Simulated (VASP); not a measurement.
# MgS: elastic constants with r2SCAN+D3(BJ)

MgS:

```
CELL_PARAMETERS angstrom
0.00000 2.60165 2.60165
2.60165 0.00000 2.60165
2.60165 2.60165 0.00000
ATOMIC_POSITIONS crystal
S 0.50000 0.50000 0.50000
Mg 0.00000 0.00000 0.00000
```

```json
{
  "Program": "VASP 6.6.1",
  "Task": "elastic constants",
  "Functional": "r2SCAN",
  "Dispersion": "D3(BJ)",
  "Potentials or basis": "VASP PAW PBE potentials, release 64 (S, Mg)",
  "Cutoff": "600 eV",
  "k mesh": "7 × 7 × 7",
  "Occupations": "gaussian, width 0.01 eV",
  "Spin": "no spin polarisation",
  "Dipole correction": "no",
  "Ions in elastic constants": "relaxed",
  "Further INCAR settings": "ALGO = Normal; EDIFF = 1e-08; NBANDS = 11; IBRION = 6; POTIM = 0.015; NSW = 1; ISIF = 3"
}
```

```
Elastic constants C11, C12, C44                         : 146, 41, 61 GPa
Voigt bulk modulus                                      : 76 GPa
Highest phonon frequency at Γ, LO-TO splitting left out : 235 cm⁻¹
Dispersion energy per atom                              : -0.167 eV
```

Phonon frequencies in cm⁻¹ (negative: imaginary):
| q point | frequencies |
| --- | --- |
| (0.000, 0.000, 0.000) | 0 0 0 235 235 235 |

Elastic tensor in Voigt notation (GPa, in the Cartesian axes of the cell as first typed):
```
146  41  41   0   0   0
 41 146  41   0   0   0
 41  41 146   0   0   0
  0   0   0  61   0   0
  0   0   0   0  61   0
  0   0   0   0   0  61
```

Clamped-ion elastic tensor (GPa):
```
146  41  41   0   0   0
 41 146  41   0   0   0
 41  41 146   0   0   0
  0   0   0  61   0   0
  0   0   0   0  61   0
  0   0   0   0   0  61
```

Run time: 48 min on 1 thread of Intel Xeon 8259CL (shared host), peak memory 0.27 GiB.

Note on the elastic constants: the cell is under a tension of 2.0 GPa (a pressure of −2.0 GPa), the mean of the first three numbers on the first "in kB" line of OUTCAR. VASP's IBRION = 6 tables leave the pressure out of the nine constants of the upper-left block (C11, C12, …, C33). This is a convention, and it matters only for a stressed cell: the moduli and the test of stability need the slopes of stress against strain, which include it. So 2.0 GPa was taken from those nine, and the others, such as C44, are unchanged. That makes C11 146 GPa in place of 148, and the Voigt bulk modulus 76 GPa in place of 78.

Caveat: the cell is under stress, which shifts elastic constants; three body term missing; the PAW data sets were made with another functional, which shifts forces and pressure a little.
